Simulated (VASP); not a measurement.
Write the native input for VASP 6.6.1 that does the following.

```yaml
Task: single point
Functional: PBE
Potentials_or_basis: VASP PAW PBE potentials, release 64 (Li_sv, Br)
Cutoff: 750 eV
k_mesh: 3 × 3 × 3
Occupations: gaussian, width 0.01 eV
Spin: no spin polarisation
Dipole_correction: no
Further_INCAR_settings: ALGO = Normal; EDIFF = 1e-06; NBANDS = 12
```

The structure of LiBr lies in POSCAR:

```
LiBr
1.0
    0.0000000000      2.6644742200      2.6644742200
    2.6644742200      0.0000000000      2.6644742200
    2.6644742200      2.6644742200      0.0000000000
Li Br
1 1
Direct
    0.0000000000      0.0000000000      0.0000000000
    0.5000000000      0.5000000000      0.5000000000
```

One way to write it, as run:

INCAR

```
ALGO = Normal ; EDIFF = 1E-6
ENCUT = 750 ; GGA = PE
GGA_COMPAT = False ; ISIF = 2
ISMEAR = 0 ; LASPH = True
LCHARG = True ; LELF = True
LREAL = False ; LVHAR = True
LWAVE = False ; NBANDS = 12
NELM = 120 ; PREC = Accurate
SIGMA = 0.01
```

KPOINTS

```
k-points
0
Gamma
  3 3 3
```

Potentials or basis: VASP PAW PBE potentials, release 64 (Li_sv, Br).

Command:

```console
$ cat potpaw_PBE.64/Li_sv/POTCAR potpaw_PBE.64/Br/POTCAR > POTCAR
$ mpirun -np 1 vasp_std > vasp.out
```

Results of the run:

```yaml
Pressure: 4.3 GPa
Band_gap_on_the_k_mesh: 5.37 eV, direct
```

Caveat: the k points lie up to 0.68 Å⁻¹ apart.

It took 10 s on 1 thread of Intel Xeon 8259CL, on a shared host, peak memory 0.19 GiB.
